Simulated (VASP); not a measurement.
# Cr3N (P4/mmm) in VASP: relaxation of cell and atoms with PBE

Aim: the relaxation of cell and atoms of Cr3N with PBE.

Everything below comes from runs of VASP 6.6.1. Logs are shortened: lines on timing, memory, paths and dates and some standing lists are left out, and cuts for length are marked.

## 1. The cell of the first run

It takes space group P4/mmm (No. 123, tetragonal). Conventional cell: a = 4.196 Å, b = 4.196 Å, c = 2.486 Å, α = 90.00°, β = 90.00°, γ = 90.00°. Within 2.8 Å of Cr (site symmetry 4/mmm) lie 6 Cr at 2.10 to 2.49 Å. Cr (site symmetry mmm) has 4 Cr at 2.10 to 2.49 Å and 4 N at 2.44 Å within 2.8 Å. N (site symmetry 4/mmm) has 16 Cr at 2.44 to 3.22 Å and 2 N at 2.49 Å within 3.3 Å.

The cell was generated, and may not be a known phase.

## 2. Relaxation of cell and atoms, PBE, collinear spin, ferrimagnetic start

The input, INCAR:

```
  PREC = Accurate
  ENCUT = 600
  EDIFF = 1E-6
  ISMEAR = 0
  SIGMA = 0.1
  LREAL = F
  LASPH = T
  NELM = 150
  ALGO = Normal
  ISIF = 3
  LWAVE = F
  LCHARG = F
  ISPIN = 2
  MAGMOM = -0.31 0.3 0.3 0
  LORBIT = 11
  LMAXMIX = 4
  GGA = PE
  IBRION = 2
  NSW = 100
  EDIFFG = -0.01
  KPAR = 4
```

The input, KPOINTS:

```
Automatic mesh
0
Gamma
  12 12 18
```

The input, POSCAR:

```
Cr3N
1.0
    4.1960598790      0.0000000000      0.0000000000
    0.0000000000      4.1960598790      0.0000000000
    0.0000000000      0.0000000000      2.4857863807
Cr N
3 1
Direct
    0.0000000000      0.0000000000      0.5000000000
    0.5000000000      0.0000000000      0.5000000000
    0.0000000000      0.5000000000      0.5000000000
    0.5000000000      0.5000000000      0.0000000000
```

Potentials or basis: VASP PAW PBE potentials, release 64 (Cr_pv, N).

Launch:

```console
cat potpaw_PBE.64/Cr_pv/POTCAR potpaw_PBE.64/N/POTCAR > POTCAR
mpirun -np 4 vasp_std > vasp.out
```

OUTCAR:

```text
PREC = Accurate
   ENCUT = 600
   EDIFF = 1E-6
   ISMEAR = 0
   LREAL = F
   LASPH = T
   NELM = 150
   ISIF = 3
   ISPIN = 2
   LORBIT = 11
   GGA = PE
   IBRION = 2
   NSW = 100
   EDIFFG = -0.01

 ion  position               nearest neighbor table
   1  0.000  0.000  0.500-   2 2.10   3 2.10   3 2.10   2 2.10
   2  0.500  0.000  0.500-   1 2.10   1 2.10   4 2.44   4 2.44   4 2.44   4 2.44   3 2.97   3 2.97
                             3 2.97   3 2.97
   3  0.000  0.500  0.500-   1 2.10   1 2.10   4 2.44   4 2.44   4 2.44   4 2.44   2 2.97   2 2.97
                             2 2.97   2 2.97
   4  0.500  0.500  0.000-   2 2.44   3 2.44   2 2.44   3 2.44   2 2.44   2 2.44   3 2.44   3 2.44

  LATTYP: Found a simple tetragonal cell.
 ALAT       =     4.1960598790
 C/A-ratio  =     0.5924096539

  Lattice vectors:

 A1 = (   4.1960598790,   0.0000000000,   0.0000000000)
 A2 = (   0.0000000000,   4.1960598790,   0.0000000000)
 A3 = (   0.0000000000,   0.0000000000,   2.4857863807)

Analysis of symmetry for initial positions (statically):
=====================================================================
 Subroutine PRICEL returns:
 Original cell was already a primitive cell.

 Routine SETGRP: Setting up the symmetry group for a
 simple tetragonal supercell.

 Subroutine GETGRP returns: Found 16 space group operations
 (whereof 16 operations were pure point group operations)
 out of a pool of 16 trial point group operations.

The static configuration has the point symmetry D_4h.

Analysis of symmetry for dynamics (positions and initial velocities):
=====================================================================
 Subroutine PRICEL returns:
 Original cell was already a primitive cell.

 Routine SETGRP: Setting up the symmetry group for a
 simple tetragonal supercell.

 Subroutine GETGRP returns: Found 16 space group operations
 (whereof 16 operations were pure point group operations)
 out of a pool of 16 trial point group operations.

The dynamic configuration has the point symmetry D_4h.

Analysis of structural, dynamic, and magnetic symmetry:
=====================================================================
 Subroutine PRICEL returns:
 Original cell was already a primitive cell.

 Routine SETGRP: Setting up the symmetry group for a
 simple tetragonal supercell.

 Subroutine GETGRP returns: Found 16 space group operations
[... 123 lines left out ...]
   EFERMI_NEDOS =   21; number of points for ismear=-14 and -15
   IALGO  =     38    algorithm
   IMIX   =      4    mixing-type and parameters
     AMIX     =   0.40;   BMIX     =  1.00
     AMIX_MAG =   1.60;   BMIX_MAG =  1.00
  volume/ion in A,a.u.               =      10.94        73.84
  Fermi-wavevector in a.u.,A,eV,Ry     =   1.601845  3.027047 34.911275  2.565906
  Thomas-Fermi vector in A             =   2.698759
   LORBIT       =     11    0 simple, 1 ext, 2 COOP (PROOUT), +10 PAW based schemes
   GGA     = PE    functional components
   LHFCALC =     F    Hartree Fock is set to
   AEXX    =    0.0000 exact exchange contribution
   IVDW    =     0    specifies the selected vdW correction
   LEPSILON=     F    determine dielectric tensor
   LRPA    =     F    only Hartree local field effects (RPA)
 conjugate gradient relaxation of ions
 spin polarized calculation
 Gauss-broadening in eV      SIGMA  =   0.10
  energy-cutoff  :      600.00
  volume of cell :       43.77
 maximum number of plane-waves:      1492
 NGX is ok and might be reduce to    36

--------------------------------------- Ionic step        1  -------------------------------------------

 number of electron      41.0000036 magnetization       0.0002764

 number of electron      41.0000036 magnetization      -0.0021131

 Free energy of the ion-electron system (eV)
  ---------------------------------------------------
  ext. energy  EPLUGINS =         0.00000000
  ---------------------------------------------------
  free energy    TOTEN  =       -31.57742181 eV

  energy without entropy =      -31.55081886  energy(sigma->0) =      -31.56412034

------------------------ aborting loop because EDIFF is reached ----------------------------------------

  FORCE on cell =-STRESS in cart. coord.  units (eV):
  Direction    XX          YY          ZZ          XY          YZ          ZX
  --------------------------------------------------------------------------------------
  -------------------------------------------------------------------------------------
  Total       -0.1798028     -0.1798028      0.1129741      0.0000000      0.0000000      0.0000000
  in kB       -6.5820286     -6.5820286      4.1356364      0.0000000      0.0000000      0.0000000
  external PRESSURE =      -3.0094736 kB  Pullay stress =       0.0000000 kB
[... 101 lines left out ...]
--------------------------------------- Ionic step        4  -------------------------------------------

 number of electron      41.0000034 magnetization      -0.0175452

 Free energy of the ion-electron system (eV)
  ---------------------------------------------------
  ext. energy  EPLUGINS =         0.00000000
  ---------------------------------------------------
  free energy    TOTEN  =       -31.57781928 eV

  energy without entropy =      -31.55121565  energy(sigma->0) =      -31.56451746

 E-fermi :   9.6116     XC(G=0): -13.0942

 val. band max:        9.6108583775   @ k =   0.3333   0.0000   0.5000
 cond. band min:       9.6130327896   @ k =   0.4167   0.2500   0.1667
 fundamental gap:      0.0021744121
 Fermi energy:         9.6116115144

 spin component 1

 k-point     1 :       0.0000    0.0000    0.0000
  band No.  band energies     occupation
      1     -34.5925      1.00000
      2     -34.5925      1.00000
      3     -33.6168      1.00000
      4     -33.6168      1.00000
      5     -33.2139      1.00000
      6     -33.1367      1.00000
[... 637 lines left out ...]
     23      10.1716      0.00000
     24      10.8518      0.00000

 [... further k-points ...]

 spin component 2

 k-point     1 :       0.0000    0.0000    0.0000
  band No.  band energies     occupation
      1     -34.5960      1.00000
      2     -34.5960      1.00000
      3     -33.6313      1.00000
      4     -33.6313      1.00000
      5     -33.2250      1.00000
      6     -33.1494      1.00000
[... 670 lines left out ...]
  FREE ENERGIE OF THE ION-ELECTRON SYSTEM (eV)
  ---------------------------------------------------
  free  energy   TOTEN  =       -31.5778192794 eV

  energy  without entropy=      -31.5512156505  energy(sigma->0) =      -31.56451746

 reached required accuracy - stopping structural energy minimisation

 total charge

# of ion       s       p       d       tot
------------------------------------------
    1        0.487   6.367   4.677  11.531
    2        0.358   6.265   4.394  11.017
    3        0.358   6.265   4.394  11.017
    4        1.311   2.140   0.000   3.451
--------------------------------------------------
tot          2.515  21.038  13.464  37.017

 magnetization (x)

# of ion       s       p       d       tot
------------------------------------------
    1        0.000  -0.000   0.007   0.007
    2       -0.000  -0.000  -0.013  -0.014
    3       -0.000  -0.000  -0.013  -0.014
    4       -0.000   0.002   0.000   0.002
--------------------------------------------------
tot         -0.000   0.001  -0.020  -0.019
```

OSZICAR:

```text
N       E                     dE             d eps       ncg     rms          rms(c)
DAV:   1     0.517899105732E+03    0.51790E+03   -0.26078E+04 26880   0.228E+03
DAV:   2     0.493874570773E+01   -0.51296E+03   -0.50840E+03 26928   0.627E+02
DAV:   3    -0.362459215648E+02   -0.41185E+02   -0.40459E+02 40152   0.163E+02
DAV:   4    -0.372849869548E+02   -0.10391E+01   -0.10371E+01 29888   0.271E+01
[... 46 lines left out ...]
DAV:   6    -0.315778159127E+02    0.18445E-06   -0.56689E-05 30816   0.695E-02    0.117E-02
DAV:   7    -0.315778173004E+02   -0.13877E-05   -0.13059E-05 33360   0.232E-02    0.101E-02
DAV:   8    -0.315778188529E+02   -0.15525E-05   -0.48318E-06 27976   0.144E-02    0.980E-03
DAV:   9    -0.315778200213E+02   -0.11684E-05   -0.26080E-06 21424   0.102E-02    0.980E-03
DAV:  10    -0.315778192794E+02    0.74193E-06   -0.88500E-07 14560   0.976E-03
   4 F= -.31577819E+02 E0= -.31564517E+02  d E =-.391344E-04  mag=    -0.0271
```

CONTCAR:

```text
Cr3N
   1.00000000000000
     4.1896159148765078    0.0000000000000000   -0.0000000000000000
     0.0000000000000000    4.1896159148765078   -0.0000000000000000
     0.0000000000000000    0.0000000000000000    2.4910309855713488
  Cr              N
     3     1
Direct
     0.0000000000000000    1.0000000000000000    0.5000000000000000
     0.5000000000000000    0.0000000000000000    0.5000000000000000
     0.0000000000000000    0.5000000000000000    0.5000000000000000
     0.5000000000000000    0.5000000000000000    0.0000000000000000

  0.00000000E+00  0.00000000E+00  0.00000000E+00
  0.00000000E+00  0.00000000E+00  0.00000000E+00
  0.00000000E+00  0.00000000E+00  0.00000000E+00
  0.00000000E+00  0.00000000E+00  0.00000000E+00
```

Run time: 3.5 min. Hardware: 4 MPI ranks of Intel Xeon 6975P-C (Granite Rapids), shared host; peak memory 0.59 GiB.

What came out:

- Free energy: -31.5778 eV
- Relaxed volume: 10.93 Å³/atom
- Relaxed cell: a = 4.190 Å, b = 4.190 Å, c = 2.491 Å, α = 90.00°, β = 90.00°, γ = 90.00°
- Space group after relaxing (to 0.1 Å): P4/mmm (No. 123)
- Energy gained by relaxing: 0.1 meV/atom
- Ionic steps: 4
- Pressure after relaxing: -0.1 GPa
- Net moment: -0.02 μB per cell
- Valence electrons inside the program's atomic spheres: Cr 11.53, 11.02 (each value once); N 3.45

The path:
```tsv
step	energy change (eV)	largest force (eV/Å)	pressure (GPa)	volume (Å³)
1	0.0000	0.0000	-0.30	43.77
2	-0.0003	0.0000	0.34	43.64
3	-0.0004	0.0000	0.17	43.67
4	-0.0004	0.0000	-0.08	43.72
```

Final structure:
```
CELL_PARAMETERS angstrom
4.18962 0.00000 0.00000
0.00000 4.18962 0.00000
0.00000 0.00000 2.49103
ATOMIC_POSITIONS crystal
Cr 0.00000 0.00000 0.50000
Cr 0.50000 0.00000 0.50000
Cr 0.00000 0.50000 0.50000
N 0.50000 0.50000 0.00000
```

Levels at points of the mesh, in eV from the Fermi level:
Spin up:
| k point | band 18 | band 19 | band 20 | band 21 | band 22 | band 23 | band 24 |
| --- | --- | --- | --- | --- | --- | --- | --- |
| (0.00, 0.00, 0.00) | -0.94 | -0.73 | -0.73 | 0.95 | 0.98 | 1.10 | 1.10 |
| (0.50, 0.00, 0.00) | -1.06 | -0.74 | -0.66 | -0.21 | 0.06 | 0.88 | 1.01 |
| (0.50, 0.50, 0.00) | -1.16 | -0.65 | -0.62 | -0.44 | 0.62 | 0.97 | 0.97 |
| (0.00, 0.00, 0.50) | -2.81 | 0.85 | 1.14 | 1.68 | 2.00 | 2.00 | 2.29 |
| (0.50, 0.00, 0.50) | -0.91 | -0.49 | -0.32 | -0.27 | 0.08 | 1.09 | 2.03 |
| (0.50, 0.50, 0.50) | -0.66 | -0.52 | -0.52 | -0.46 | -0.17 | -0.05 | -0.05 |
Spin down:
```tsv
k point	band 17	band 18	band 19	band 20	band 21	band 22	band 23	band 24
(0.00, 0.00, 0.00)	-2.32	-0.94	-0.73	-0.73	0.94	0.98	1.08	1.08
(0.50, 0.00, 0.00)	-1.36	-1.06	-0.75	-0.66	-0.22	0.06	0.87	0.99
(0.50, 0.50, 0.00)	-1.17	-1.15	-0.65	-0.62	-0.44	0.61	0.96	0.96
(0.00, 0.00, 0.50)	-2.82	-2.82	0.85	1.13	1.67	2.00	2.00	2.28
(0.50, 0.00, 0.50)	-2.22	-0.92	-0.50	-0.33	-0.28	0.07	1.09	2.03
(0.50, 0.50, 0.50)	-0.88	-0.67	-0.51	-0.51	-0.47	-0.17	-0.06	-0.06
```

Caveat: the highest band is partly filled, so the run has too few bands.
